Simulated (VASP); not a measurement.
# Li8Nb7O24 (a cell with a defect) in VASP: notebook, part 2 of 2

VASP 6.6.1.

**3. Single point, PBE, collinear spin**

INCAR

```
SYSTEM = Li8Nb7O24
ALGO = Normal
EDIFF = 1E-6
ENCUT = 650
GGA = PE
GGA_COMPAT = .False.
ISIF = 2
ISMEAR = -1
ISPIN = 2
LASPH = .True.
LCHARG = .False.
LMAXMIX = 4
LORBIT = 11
LREAL = Auto
LWAVE = .False.
MAGMOM = 0 0 0 0 0 0 0 0 -0.01 0 0 0 0 0 0 0 0 0 0 0 0 0.01 0.24 0.02 0 0.01 0.65 0 0 0 0 0 0 0 0 0 0 0 0
NBANDS = 158
NELECT = 263.0
NELM = 200
NUPDOWN = 1.0
PREC = Accurate
SIGMA = 0.01
```

KPOINTS

```
k-points
0
Gamma
  1 1 1
  0 0 0
```

POSCAR

```
Li8Nb7O24
1.0
    2.5949501400      1.4981951600      4.6722232500
   -5.1899002700      2.9963903200      9.3444465000
    0.0000000000     -5.9927806400      9.3444465000
Li Nb O
8 7 24
Direct
    0.5022105254      0.3622467052      0.5707485564
    0.3246989458      0.1138760947      0.0503159777
    0.7345915140      0.3590551369      0.8751890154
    0.1778677056      0.1093249962      0.6057480015
    0.6932240032      0.8569266253      0.3501590693
    0.2140130271      0.6115568642      0.1197364617
    0.8306894812      0.8691463325      0.8944042740
    0.1911725202      0.6253548217      0.6076714797
    0.9702626458      0.4839561567      0.5172334062
    0.5562540730      0.2267478224      0.2546282321
    1.0061484026      0.4766790901      1.0330879186
    0.9592057909      1.0000787937      0.5273576791
    0.5086234941      0.7331246092      0.2654480174
    1.0234664963      1.0007407190      0.9831014530
    0.5399891205      0.7287422970      0.7526473472
    0.2544358364      0.3181021259      0.4398323296
    0.6279011328      0.4549559740      0.1102997347
    0.9008251929      0.1486389758      0.3030890736
    0.4029767236      0.0689241578      0.3691922981
    0.7868480918      0.1938119258      0.0620985822
    0.1601527715      0.3955483439      0.1856324138
    0.2714786289      0.3258847797      0.9510967128
    0.5921837751      0.4729496218      0.6032752993
    0.9427358686      0.1338876545      0.8059492375
    0.4162160412      0.0173532958      0.9264362304
    0.8038180855      0.1806142324      0.5552120631
    0.0713762028      0.4057271966      0.6862858451
    0.2674065297      0.8241015028      0.4336836421
    0.6589079002      0.9514913372      0.1276536061
    0.8867076592      0.6600849701      0.3041123057
    0.3712172231      0.5691337080      0.3835696179
    0.7752975964      0.6894873543      0.0737774945
    0.1740927471      0.8908687562      0.1808870529
    0.2370926588      0.8131346285      0.9348221035
    0.6019015179      0.9596083102      0.6153033482
    0.8804769592      0.6552738264      0.8017584420
    0.3816093416      0.5716967687      0.8680549556
    0.7600754329      0.7063499606      0.5556678476
    0.1385028270      0.8900820228      0.6824390325
```

Potentials or basis: VASP PAW PBE potentials, release 64 (Li_sv, Nb_sv, O).

Run with:

```bash
$ cat potpaw_PBE.64/Li_sv/POTCAR potpaw_PBE.64/Nb_sv/POTCAR potpaw_PBE.64/O/POTCAR > POTCAR
$ mpirun -np 1 vasp_gam > vasp.out
```

Run time: 9.2 min. Hardware: 1 thread of Oxide Virtual Turin-like, shared host; peak memory 1.2 GiB.

Results (log left out):

- Free energy: -280.5959 eV
- Largest force: 0.575 eV/Å
- Net moment: 1.00 μB per cell
- Site moments: Li -0.00, +0.00 (each value once); Nb -0.00, +0.00, -0.01, -0.02 (each value once); O -0.00, +0.00, +0.03, +0.46, +0.02, +0.01, +0.28 (each value once) μB
- Valence electrons inside the program's atomic spheres: Li 2.12, 2.09, 2.08, 2.10 (each value once); Nb 10.67, 10.58, 10.62, 10.57, 10.65, 10.60 (each value once); O 5.08, 5.09, 5.07, 5.10, 5.11, 5.05, 4.97, 5.01 (each value once)

Forces on the atoms (eV/Å):
```
Li   0.054 -0.022  0.085
Li  -0.114 -0.281 -0.033
Li  -0.060 -0.025 -0.416
Li  -0.155 -0.067  0.107
Li   0.011  0.006  0.019
Li  -0.017 -0.014 -0.114
Li  -0.012  0.005 -0.026
Li   0.017 -0.038 -0.012
Nb  -0.226  0.480  0.223
Nb  -0.056 -0.030 -0.001
Nb  -0.029  0.034 -0.017
Nb   0.064  0.031  0.024
Nb   0.055  0.004  0.043
Nb  -0.058 -0.057 -0.059
Nb  -0.063 -0.007  0.020
O   -0.045  0.051 -0.030
O    0.016 -0.026  0.014
O    0.042 -0.009 -0.019
O    0.009 -0.027 -0.014
O    0.025 -0.029  0.007
O    0.029  0.017 -0.028
O    0.055  0.030  0.022
O    0.005  0.039  0.045
O    0.034  0.071  0.011
O   -0.002 -0.091  0.004
O    0.000 -0.017 -0.086
O   -0.015  0.045  0.027
O    0.058  0.012 -0.001
O    0.009  0.011  0.064
O    0.084 -0.103  0.042
O   -0.013 -0.023 -0.051
O    0.072 -0.018  0.094
O    0.078  0.078  0.059
O    0.008  0.008 -0.012
O    0.021  0.002 -0.045
O   -0.011 -0.021  0.050
O    0.037  0.010  0.019
O    0.065 -0.023 -0.017
O    0.028 -0.003  0.003
```

Caveat: the k points lie up to 1.14 Å⁻¹ apart, too coarse for converged energies, forces and pressures; the cell carries a net charge on a neutralising background, which shifts energy and pressure; the total moment is fixed, so each spin has its own Fermi level and the state may be an excited one.

**4. Single point, PBE, collinear spin**

INCAR

```
SYSTEM = Li8Nb7O24
PREC = Accurate ; ENCUT = 650
EDIFF = 1E-6 ; ISMEAR = -1
SIGMA = 0.01 ; LREAL = Auto
LASPH = .TRUE. ; NELM = 200
ALGO = Normal ; ISIF = 2
LWAVE = .FALSE. ; LCHARG = .TRUE.
ISPIN = 2 ; MAGMOM = 0 0 0 0 0 0 0 0 -0.01 0 0 0 0 0 0 0 0 0 0 0 0 0.01 0.24 0.02 0 0.01 0.65 0 0 0 0 0 0 0 0 0 0 0 0
LORBIT = 11 ; NUPDOWN = 1.0
LMAXMIX = 4 ; GGA = PE
LELF = .TRUE. ; LVHAR = .TRUE.
NELECT = 263.0 ; NBANDS = 158
GGA_COMPAT = .FALSE.
```

KPOINTS

```
regular mesh
0
G
  1 1 1
  0 0 0
```

POSCAR

```
Li8Nb7O24
1.0
    2.5949501400      1.4981951600      4.6722232500
   -5.1899002700      2.9963903200      9.3444465000
    0.0000000000     -5.9927806400      9.3444465000
Li Nb O
8 7 24
Direct
    0.4636312656      0.3764384508      0.5494827604
    0.4734042139      0.1319596323     -0.0321330856
    0.8640183439      0.3927178590      0.9098789727
    0.2635309471      0.0671551764      0.5683384917
    0.6781207415      0.8573739921      0.3497006597
    0.2445209959      0.6245607091      0.1254812884
    0.8443439842      0.8687071630      0.8982312432
    0.1884250682      0.6374406992      0.5950494237
    0.9227861696      0.3244787014      0.6373312895
    0.5624770026      0.2302702777      0.2473816485
    1.0060384667      0.4836994026      1.0379907998
    0.9448896853      1.0093189365      0.5248494536
    0.4621261432      0.7512586171      0.2580144831
    1.0818826622      0.9920172446      0.9878241159
    0.5369240418      0.7285544848      0.7456724808
    0.2690446643      0.2974115896      0.4551429104
    0.6270651090      0.4551466443      0.1033788733
    0.8865756083      0.1583459134      0.3067288055
    0.4024232172      0.0728825535      0.3645469816
    0.7836645724      0.1937452435      0.0577659792
    0.1536440314      0.3991187678      0.1923486652
    0.2254252720      0.3321621325      0.9552482885
    0.5571851270      0.4669054312      0.6152095657
    0.8942249326      0.1343004832      0.8201735436
    0.4347924290      0.0308987969      0.8941000999
    0.8176299125      0.1879326779      0.5614625391
    0.0455343220      0.3912619106      0.7030330251
    0.2327210386      0.8399397416      0.4328347724
    0.6483532846      0.9404697957      0.1230115683
    0.8488463454      0.6969311074      0.2704752948
    0.3844654763      0.5733680007      0.3835639549
    0.7114490638      0.6971048883      0.0668255535
    0.0923169267      0.8934439162      0.1963197963
    0.2307263804      0.8210599879      0.9329552811
    0.5910231647      0.9639003418      0.6252642844
    0.8782444502      0.6439847367      0.7979204485
    0.3456118051      0.5798649773      0.8725006057
    0.7346475956      0.7248214196      0.5524554554
    0.1294311359      0.8945773720      0.6785728235
```

Run with:

```bash
$ cat potpaw_PBE.64/Li_sv/POTCAR potpaw_PBE.64/Nb_sv/POTCAR potpaw_PBE.64/O/POTCAR > POTCAR
$ mpirun -np 1 vasp_gam > vasp.out
```

Wall time 10 min (1 thread of Oxide Virtual Turin-like, shared host); peak memory 1.2 GiB.

Results (log left out):

```yaml
Free_energy: -279.2383 eV
Largest_force: 0.250 eV/Å
Net_moment: 1.00 μB per cell
Site_moments: Li -0.00, +0.01, +0.00 (each value once); Nb +0.00, -0.00, -0.03, -0.01 (each value once); O +0.00, +0.01, -0.00, +0.39, +0.41, +0.02, -0.01 (each value once) μB
Valence_electrons_inside_the_program's_atomic_spheres: Li 2.11, 2.09, 2.14 (each value once); Nb 10.85, 10.57, 10.63, 10.59, 10.61, 10.58, 10.71; O 5.07, 5.10, 5.08, 5.09, 5.11, 4.99, 5.06, 5.12 (each value once)
```

Forces in eV/Å, atoms in the order of the input:
```
Li  -0.055  0.068 -0.201
Li  -0.007  0.015  0.005
Li   0.201  0.036 -0.118
Li   0.013 -0.005  0.069
Li   0.095 -0.051  0.064
Li  -0.005  0.000 -0.056
Li  -0.081  0.007  0.026
Li   0.012 -0.011 -0.129
Nb   0.014 -0.025 -0.248
Nb  -0.073 -0.026  0.017
Nb  -0.036  0.015 -0.002
Nb   0.099  0.024  0.015
Nb   0.041  0.079  0.084
Nb  -0.075 -0.107  0.013
Nb  -0.041 -0.115  0.079
O   -0.023 -0.016 -0.041
O    0.011 -0.056  0.033
O   -0.006 -0.034 -0.019
O   -0.007 -0.011  0.003
O    0.012 -0.016 -0.037
O    0.011 -0.002 -0.027
O   -0.029 -0.004 -0.011
O   -0.081  0.025  0.103
O   -0.039  0.070  0.014
O   -0.084 -0.005 -0.037
O   -0.066  0.020 -0.056
O    0.053  0.082  0.128
O    0.003  0.016  0.045
O   -0.019  0.062 -0.047
O    0.014 -0.019  0.020
O    0.019  0.019  0.004
O   -0.001 -0.009  0.057
O    0.031 -0.002  0.038
O    0.025  0.013  0.029
O    0.076  0.003  0.051
O   -0.001 -0.047  0.044
O   -0.007 -0.015  0.030
O    0.031  0.015  0.036
O   -0.026  0.011  0.022
```

Caveat: the k points lie up to 1.14 Å⁻¹ apart, too coarse for converged energies, forces and pressures; the cell carries a net charge on a neutralising background, which shifts energy and pressure; the total moment is fixed, so each spin has its own Fermi level and the state may be an excited one.
